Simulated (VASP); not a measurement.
# Zn2SnN (I4/mmm) in VASP: single point with PBE

Aim: the single point of Zn2SnN with PBE.

Everything below comes from runs of VASP 6.6.1. Logs are shortened: lines on timing, memory, paths and dates and some standing lists are left out, and cuts for length are marked.

### 1 The cell of the first run

Symmetry: I4/mmm, No. 139, tetragonal system. The conventional cell has a = 5.311 Å, b = 5.311 Å, c = 4.725 Å, α = 90.00°, β = 90.00°, γ = 90.00°. Zn (site symmetry -4m2) has 2 Zn at 2.36 Å and 4 Sn at 2.91 Å and 4 N at 2.91 Å within 3.1 Å. Within 3.1 Å of Sn (site symmetry 4/mmm) lie 2 N at 2.36 Å and 8 Zn at 2.91 Å. N (site symmetry 4/mmm) has 2 Sn at 2.36 Å and 8 Zn at 2.91 Å within 3.1 Å.

The cell was generated, and may not be a known phase.

### 2 Single point, PBE

The input, INCAR:

```
SYSTEM = Zn2SnN
  PREC = Accurate
  ENCUT = 600
  EDIFF = 1E-6
  ISMEAR = 0
  SIGMA = 0.2
  LREAL = .False.
  LASPH = .True.
  NELM = 120
  ALGO = Normal
  ISIF = 2
  LWAVE = .False.
  LCHARG = .True.
  GGA = PE
  LELF = .True.
  LVHAR = .True.
  NBANDS = 30
  GGA_COMPAT = .False.
```

The input, KPOINTS:

```
regular mesh
0
Gamma
  6 6 6
  0 0 0
```

The input, POSCAR:

```
Zn2SnN
1.0
   -2.6555219530      2.6555219530      2.3626496768
    2.6555219530     -2.6555219530      2.3626496768
    2.6555219530      2.6555219530     -2.3626496768
Zn Sn N
2 1 1
Direct
    0.7500000000      0.2500000000      0.5000000000
    0.2500000000      0.7500000000      0.5000000000
    0.5000000000      0.5000000000      0.0000000000
    0.0000000000      0.0000000000      0.0000000000
```

Potentials or basis: VASP PAW PBE potentials, release 64 (Zn, Sn_d, N).

On the command line:

```sh
> cat potpaw_PBE.64/Zn/POTCAR potpaw_PBE.64/Sn_d/POTCAR potpaw_PBE.64/N/POTCAR > POTCAR
> mpirun -np 1 vasp_std > vasp.out
```

OUTCAR:

```text
SYSTEM = Zn2SnN
   PREC = Accurate
   ENCUT = 600
   EDIFF = 1E-6
   ISMEAR = 0
   LREAL = .False.
   LASPH = .True.
   NELM = 120
   ISIF = 2
   GGA = PE

 ion  position               nearest neighbor table
   1  0.750  0.250  0.500-   2 2.36   2 2.36   3 2.91   3 2.91   3 2.91   3 2.91
   2  0.250  0.750  0.500-   1 2.36   1 2.36   3 2.91   3 2.91   3 2.91   3 2.91
   3  0.500  0.500  0.000-   4 2.36   4 2.36   1 2.91   2 2.91   2 2.91   1 2.91   2 2.91   2 2.91
                             1 2.91   1 2.91
   4  0.000  0.000  0.000-   3 2.36   3 2.36

  LATTYP: Found a body centered tetragonal cell.
 ALAT       =     5.3110439060
 C/A-ratio  =     0.8897119732

  Lattice vectors:

 A1 = (  -2.6555219530,   2.6555219530,   2.3626496768)
 A2 = (   2.6555219530,  -2.6555219530,   2.3626496768)
 A3 = (   2.6555219530,   2.6555219530,  -2.3626496768)

Analysis of symmetry for initial positions (statically):
=====================================================================
 Subroutine PRICEL returns:
 Original cell was already a primitive cell.

 Routine SETGRP: Setting up the symmetry group for a
 body centered tetragonal supercell.

 Subroutine GETGRP returns: Found 16 space group operations
 (whereof 16 operations were pure point group operations)
 out of a pool of 16 trial point group operations.

The static configuration has the point symmetry D_4h.

Analysis of symmetry for dynamics (positions and initial velocities):
=====================================================================
 Subroutine PRICEL returns:
 Original cell was already a primitive cell.

 Routine SETGRP: Setting up the symmetry group for a
 body centered tetragonal supercell.

 Subroutine GETGRP returns: Found 16 space group operations
 (whereof 16 operations were pure point group operations)
 out of a pool of 16 trial point group operations.

The dynamic configuration has the point symmetry D_4h.

 Subroutine INISYM returns: Found 16 space group operations
 (whereof 16 operations are pure point group operations),
 and found     1 'primitive' translations

----------------------------------------------------------------------------------------

                                     Primitive cell

  volume of cell :      66.6437

  direct lattice vectors                    reciprocal lattice vectors
    -2.655521953  2.655521953  2.362649677     0.000000000  0.188286901  0.211626804
     2.655521953 -2.655521953  2.362649677     0.188286901  0.000000000  0.211626804
     2.655521953  2.655521953 -2.362649677     0.188286901  0.188286901  0.000000000

  length of vectors
     4.436857805  4.436857805  4.436857805     0.283262884  0.283262884  0.266277890

  position of ions in fractional coordinates (direct lattice)
     0.750000000  0.250000000  0.500000000
     0.250000000  0.750000000  0.500000000
     0.500000000  0.500000000  0.000000000
     0.000000000  0.000000000  0.000000000

  ion indices of the primitive-cell ions
   primitive index   ion index
                 1           1
                 2           2
                 3           3
                 4           4

----------------------------------------------------------------------------------------

 KPOINTS: regular mesh

Automatic generation of k-mesh.
 Grid dimensions read from file:
 generate k-points for:    6    6    6

 Generating k-lattice:

  Cartesian coordinates                     Fractional coordinates (reciprocal lattice)
     0.000000000  0.031381150  0.035271134     0.166666667  0.000000000  0.000000000
     0.031381150  0.000000000  0.035271134     0.000000000  0.166666667  0.000000000
     0.031381150  0.031381150  0.000000000     0.000000000  0.000000000  0.166666667

  Length of vectors
     0.047210481  0.047210481  0.044379648

  Shift w.r.t. Gamma in fractional coordinates (k-lattice)
     0.000000000  0.000000000  0.000000000

 Subroutine IBZKPT returns following result:
 ===========================================

 Found     30 irreducible k-points:

 Following reciprocal coordinates:
            Coordinates               Weight
  0.000000  0.000000  0.000000      1.000000
  0.166667  0.000000  0.000000      8.000000
  0.333333  0.000000 -0.000000      8.000000
  0.500000  0.000000  0.000000      4.000000
  0.166667  0.166667  0.000000      8.000000
  0.333333  0.166667 -0.000000     16.000000
[... 16 lines left out ...]
 -0.333333 -0.333333  0.166667      8.000000
 -0.166667 -0.333333  0.166667      8.000000
 [... further k-points ...]
   k-points           NKPTS =     30   k-points in BZ     NKDIM =     30   number of bands    NBANDS=     30
   number of dos      NEDOS =    301   number of ions     NIONS =      4
   total plane-waves  NPLWV =  46656
   dimension x,y,z NGX =    36 NGY =   36 NGZ =   36
   dimension x,y,z NGXF=    72 NGYF=   72 NGZF=   72
   ions per type =               2   1   1
   NGX,Y,Z   is equivalent  to a cutoff of  13.49, 13.49, 13.49 a.u.
   NGXF,Y,Z  is equivalent  to a cutoff of  26.98, 26.98, 26.98 a.u.
 SYSTEM =  Zn2SnN
   PREC   = accura    normal or accurate (medium, high low for compatibility)
   ISTART =      0    job   : 0-new  1-cont  2-samecut
   ICHARG =      2    charge: 1-file 2-atom 10-const
   ISPIN  =      1    spin polarized calculation?
   LNONCOLLINEAR =      F non collinear calculations
   LSORBIT =      F    spin-orbit coupling
   LASPH  =      T    aspherical Exc in radial PAW
   ENCUT  =  600.0 eV  44.10 Ry    6.64 a.u.   8.86  8.86  8.86*2*pi/ulx,y,z
   NELM   =    120;   NELMIN=  2; NELMDL= -5     # of ELM steps
   EDIFF  = 0.1E-05   stopping-criterion for ELM
   LREAL  =      F    real-space projection
   EDIFFG = 0.1E-04   stopping-criterion for IOM
   NSW    =      0    number of steps for IOM
   IBRION =     -1    ionic relax: 0-MD 1-quasi-New 2-CG
   NFREE  =      0    steps in history (QN), initial steepest desc. (CG)
   ISIF   =      2    stress and relaxation
   ISYM   =      2    0-nonsym 1-usesym 2-fastsym
   POTIM  = 0.5000    time-step for ionic-motion
   TEBEG  =    0.0;   TEEND  =   0.0 temperature during run
   PSTRESS=    0.0 pullay stress
   NELECT =      43.0000    total number of electrons
   NUPDOWN=      -1.0000    fix difference up-down
   EMIN   =  10.00;   EMAX   =-10.00  energy-range for DOS
   EFERMI =   0.00;   METHOD = LEGACY
   ISMEAR =     0;   SIGMA  =   0.20  broadening in eV -4-tet -1-fermi 0-gaus
   EFERMI_NEDOS =   21; number of points for ismear=-14 and -15
   IALGO  =     38    algorithm
   IMIX   =      4    mixing-type and parameters
     AMIX     =   0.40;   BMIX     =  1.00
     AMIX_MAG =   1.60;   BMIX_MAG =  1.00
  volume/ion in A,a.u.               =      16.66       112.43
  Fermi-wavevector in a.u.,A,eV,Ry     =   1.414636  2.673274 27.227899  2.001194
  Thomas-Fermi vector in A             =   2.536157
   LORBIT       =      0    0 simple, 1 ext, 2 COOP (PROOUT), +10 PAW based schemes
   GGA     = PE    functional components
   LHFCALC =     F    Hartree Fock is set to
   AEXX    =    0.0000 exact exchange contribution
   IVDW    =     0    specifies the selected vdW correction
   LEPSILON=     F    determine dielectric tensor
   LRPA    =     F    only Hartree local field effects (RPA)
 non-spin polarized calculation
 Gauss-broadening in eV      SIGMA  =   0.20
  energy-cutoff  :      600.00
  volume of cell :       66.64
 maximum number of plane-waves:      2262
   NGX = 17   NGY = 17   NGZ = 17

 number of electron      43.0000026 magnetization

 Free energy of the ion-electron system (eV)
  ---------------------------------------------------
  ext. energy  EPLUGINS =         0.00000000
  ---------------------------------------------------
  free energy    TOTEN  =       -11.09415040 eV

  energy without entropy =      -11.05352573  energy(sigma->0) =      -11.07383807

 E-fermi :   4.6705     XC(G=0): -10.9526

 val. band max:        4.6298411440   @ k =  -0.3333   0.5000   0.3333
 cond. band min:       4.7652932639   @ k =  -0.3333   0.1667   0.0000
 fundamental gap:      0.1354521199
 Fermi energy:         4.6704990515

 k-point     1 :       0.0000    0.0000    0.0000
  band No.  band energies     occupation
      1     -16.6124      2.00000
      2     -16.5852      2.00000
      3     -16.5534      2.00000
      4     -16.5348      2.00000
      5     -16.5348      2.00000
      6      -8.9526      2.00000
[... 22 lines left out ...]
     29      12.4857      0.00000
     30      12.5550      0.00000

 k-point     2 :       0.1667    0.0000    0.0000
  band No.  band energies     occupation
      1     -16.6131      2.00000
      2     -16.5835      2.00000
      3     -16.5466      2.00000
      4     -16.5347      2.00000
      5     -16.5342      2.00000
      6      -8.8236      2.00000
[... 22 lines left out ...]
     29      12.1615      0.00000
     30      12.6643      0.00000

 k-point     3 :       0.3333    0.0000   -0.0000
  band No.  band energies     occupation
      1     -16.6148      2.00000
      2     -16.5806      2.00000
      3     -16.5357      2.00000
      4     -16.5324      2.00000
      5     -16.5317      2.00000
      6      -8.5427      2.00000
[... 22 lines left out ...]
     29      13.2573      0.00000
     30      14.0068      0.00000

 k-point     4 :       0.5000    0.0000    0.0000
  band No.  band energies     occupation
      1     -16.6156      2.00000
      2     -16.5795      2.00000
      3     -16.5351      2.00000
      4     -16.5312      2.00000
      5     -16.5253      2.00000
      6      -8.3889      2.00000
[... 22 lines left out ...]
     29      14.7987      0.00000
     30      15.6928      0.00000

 k-point     5 :       0.1667    0.1667    0.0000
  band No.  band energies     occupation
      1     -16.6146      2.00000
      2     -16.5811      2.00000
      3     -16.5351      2.00000
      4     -16.5339      2.00000
      5     -16.5313      2.00000
      6      -8.6040      2.00000
[... 22 lines left out ...]
     29      12.6369      0.00000
     30      14.0162      0.00000
[... 526 lines left out ...]
     29      14.5562      0.00000
     30      15.8646      0.00000

 k-point    22 :      -0.1667    0.5000    0.1667
  band No.  band energies     occupation
      1     -16.6175      2.00000
      2     -16.5770      2.00000
      3     -16.5369      2.00000
      4     -16.5311      2.00000
      5     -16.5297      2.00000
      6      -8.3517      2.00000
[... 22 lines left out ...]
     29      14.5389      0.00000
     30      15.3598      0.00000

 k-point    23 :      -0.3333   -0.3333    0.1667
  band No.  band energies     occupation
      1     -16.6186      2.00000
      2     -16.5757      2.00000
      3     -16.5374      2.00000
      4     -16.5304      2.00000
      5     -16.5294      2.00000
      6      -8.3193      2.00000
[... 22 lines left out ...]
     29      15.0951      0.00000
     30      16.3487      0.00000

 k-point    24 :      -0.1667   -0.3333    0.1667
  band No.  band energies     occupation
      1     -16.6170      2.00000
      2     -16.5783      2.00000
      3     -16.5333      2.00000
      4     -16.5322      2.00000
      5     -16.5261      2.00000
      6      -8.4325      2.00000
[... 22 lines left out ...]
     29      14.9450      0.00000
     30      15.8988      0.00000

 [... further k-points ...]

------------------------ aborting loop because EDIFF is reached ----------------------------------------

  FORCE on cell =-STRESS in cart. coord.  units (eV):
  Direction    XX          YY          ZZ          XY          YZ          ZX
  --------------------------------------------------------------------------------------
  -------------------------------------------------------------------------------------
  Total       -0.0068417     -0.0068417      0.2525657      0.0000000     -0.0000000     -0.0000000
  in kB       -0.1644804     -0.1644804      6.0719167      0.0000000     -0.0000000     -0.0000000
  external PRESSURE =       1.9143186 kB  Pullay stress =       0.0000000 kB

 VOLUME and BASIS-vectors are now :
 -----------------------------------------------------------------------------
  energy-cutoff  :      600.00
  volume of cell :       66.64
      direct lattice vectors                 reciprocal lattice vectors
    -2.655521953  2.655521953  2.362649677     0.000000000  0.188286901  0.211626804
     2.655521953 -2.655521953  2.362649677     0.188286901  0.000000000  0.211626804
     2.655521953  2.655521953 -2.362649677     0.188286901  0.188286901  0.000000000

 POSITION                                       TOTAL-FORCE (eV/Angst)
 -----------------------------------------------------------------------------------
      0.00000      2.65552      1.18132         0.000000     -0.000000      0.000000
      2.65552      0.00000      1.18132        -0.000000      0.000000      0.000000
      0.00000      0.00000      2.36265        -0.000000      0.000000     -0.000000
      0.00000      0.00000      0.00000        -0.000000      0.000000     -0.000000
 -----------------------------------------------------------------------------------
    total drift:                                0.000000      0.000000      0.000000

  FREE ENERGIE OF THE ION-ELECTRON SYSTEM (eV)
  ---------------------------------------------------
  free  energy   TOTEN  =       -11.0941503978 eV

  energy  without entropy=      -11.0535257332  energy(sigma->0) =      -11.07383807
```

It took 50 s on 1 thread of Intel Xeon (Emerald Rapids), shared host; peak memory 0.25 GiB.

What came out:

```
Free energy            : -11.0942 eV
Pressure               : 0.2 GPa
Band gap on the k mesh : zero (an odd number of electrons rules out a gap without spin polarisation)
```

Stress tensor (GPa, compression positive):
```
-0.02  0.00  0.00
 0.00 -0.02  0.00
 0.00  0.00  0.61
```

Caveat: spin-orbit coupling is left out, which moves the levels of the heavy elements.

The gap in the log of VASP goes by the Fermi energy; the results here count the filled bands.